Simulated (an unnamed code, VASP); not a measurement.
**One calculation of C, two programs**

Contents of INCAR:

```
PREC = Accurate
ENCUT = 910
EDIFF = 1E-6
ISMEAR = 0
SIGMA = 0.05
LREAL = False
LASPH = True
NELM = 120
ALGO = Normal
ISIF = 2
LWAVE = False
LCHARG = False
NBANDS = 11
GGA_COMPAT = False
```

File KPOINTS:

```
Automatic mesh
0
Gamma
  12 12 12
```

File POSCAR:

```
C
1.0
    0.0000000000      1.8087435580      1.6423391507
    1.8087435580      0.0000000000      1.6423391507
    1.8087435580      1.8087435580      0.0000000000
C
2
Direct
    0.5000000000      0.5000000000      0.5000000000
    0.7500000000      0.7500000000      0.7500000000
```

Input for the unnamed code:

```yaml
crystal:
  lattice:
    - [0.0, 1.808743558, 1.6423391507]
    - [1.808743558, 0.0, 1.6423391507]
    - [1.808743558, 1.808743558, 0.0]
  atoms:
    - { symbol: C, position: [0.5, 0.5, 0.5] }
    - { symbol: C, position: [0.75, 0.75, 0.75] }
basis:
  ecutwfc: 520.0
kpoints:
  mp_grid: { grid: [12, 12, 12] }
hamiltonian:
  xc: lda
  pseudopotentials: { kind: paw, paw: { folder: soft_1 } }
scf:
  occupations: { method: gaussian, width: 0.05 }
output:
  forces: true
  stress: true
  eigenvalues: true
```

Alike in both runs: task single point; functional LDA; k mesh 12 × 12 × 12; occupations gaussian, width 0.05 eV; no spin polarisation.

|  | VASP | unnamed code |
| --- | --- | --- |
| version | VASP 6.6.1 | unnamed code |
| potentials or method | VASP PAW LDA potentials, release 64 (C_h), cutoff 910 eV | scalar-relativistic, plane waves, PAW |
| valence electrons in the cell | 8 | 8 |

|  | VASP | unnamed code | unnamed code less VASP |
| --- | --- | --- | --- |
| gap on the k mesh at the Fermi level (eV) | 1.82 | 1.83 | +0.009 |
| least direct gap on the mesh (eV) | 4.09 | 4.08 | -0.003 |

LDA's correlation is that of Perdew and Zunger in VASP and of Perdew and Wang (1992) in the unnamed code.

Noted on VASP's run: the cutoff is short for stress, so the pressure is rough.

Cost of the runs:

- unnamed code: 1.1 s of wall time on 1 thread of an Arm Neoverse V2, started by `dft run input.yaml --threads 1 --pin off --max-ram 2048MiB --backend cpu --events-out ev --progress --plain --runs-dir out`.

Each run was timed once on a host shared with other jobs, which can slow it. A time includes anything else that the run computed. The unnamed code was a development build. These times show the scale of the cost.
